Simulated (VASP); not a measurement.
Ti: single point with PBEsol

Ti, a slab with vacuum:

```
Ti
1.0
     2.90162    0.00000    0.00000
    -1.45081    2.51287    0.00000
     0.00000    0.00000   25.18160
Ti
5
Cartesian
  0.0000 0.0000 8.0000
  0.0000 1.6752 10.2954
  0.0000 0.0000 12.5908
  0.0000 1.6752 14.8862
  0.0000 0.0000 17.1816
```

```json
{"Program": "VASP 6.6.1", "Task": "single point", "Functional": "PBEsol", "Potentials or basis": "VASP PAW PBE potentials, release 64 (Ti_sv)", "Cutoff": "520 eV", "k mesh": "13 × 13 × 1", "Occupations": "fermi-dirac, width 0.08 eV", "Spin": "no spin polarisation"}
```

The largest force is 0.635 eV/Å and the band gap on the k mesh is zero (bands 30 and 31 overlap by 1.10 eV).

Forces in eV/Å, atoms in the order of the input:
```
Ti   0.000  0.000  0.549
Ti   0.000  0.000 -0.635
Ti   0.000  0.000  0.000
Ti   0.000  0.000  0.635
Ti   0.000  0.000 -0.549
```

Levels at points of the mesh, in eV from the Fermi level:
```tsv
k point	band 26	band 27	band 28	band 29	band 30	band 31	band 32	band 33	band 34	band 35
(0.00, 0.00, 0.00)	-0.15	-0.08	0.32	0.44	0.69	0.69	0.73	0.73	0.74	0.80
```

It took 6.4 min on 1 thread of Intel(R) Xeon(R) Platinum 8259CL CPU @ 2.50GHz (Skylake/Cascade Lake) (shared host), peak memory 0.37 GiB.

Caveat: the PAW data sets were made with another functional, which shifts forces and pressure a little.
